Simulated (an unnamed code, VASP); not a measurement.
# Two plane-wave programs on HfGe

```
Hf Ge
1.0
     3.50084    0.00000    0.00000
     0.00000    3.50084    0.00000
     0.00000    0.00000    3.50084
Hf Ge
1 1
Direct
  0.00000 0.00000 0.00000
  0.50000 0.50000 0.50000
```

Alike in both runs: task single point; functional PBEsol-based global hybrid with a share of 0.25 of exact exchange; k mesh 4 × 4 × 4; occupations fermi-dirac, width 0.05 eV; no spin polarisation.

```csv
,VASP,unnamed code
version,VASP 6.6.1,unnamed code
potentials or method,"VASP PAW PBE potentials, release 64 (Hf_pv, Ge_d)",unnamed-code PAW
plane-wave cutoff (eV),520,420
valence electrons in the cell,24,40
```

The unnamed code gave:

- gap on the k mesh at the Fermi level (eV): none
- pressure (GPa): -14.6

Problem. Estimate VASP's values.

Solution. gap on the k mesh at the Fermi level (eV): none; pressure (GPa): -15.6.

VASP's potentials were made for PBE, not for PBEsol-based global hybrid. A gap of «none» marks a metal or a gap that the smearing closes. With one functional, cell and mesh, what is left measures potentials, basis and numerics. VASP's potentials hold 24 valence electrons a cell and the unnamed code's 40, so a difference there can come from the potentials and not from the codes.

The k mesh is coarse, so the values compare programs but aren't converged. Spin-orbit coupling is off throughout.

Run times:

|  | VASP | unnamed code |
| --- | --- | --- |
| wall time | not given | 9.9 s |
| run on | 1 core | 2 threads |
| processor | Intel Xeon 8259CL | AMD EPYC 7R13 (Zen 3) |
| GPUs | none | 1 NVIDIA H100 GPU |
| launch command | `mpirun -np 1 vasp_std > vasp.out` | not recorded |

Each run was timed once on a shared host, so it is rough. A time includes anything else that the run computed. The unnamed code was a development build. These times show the scale of the cost.
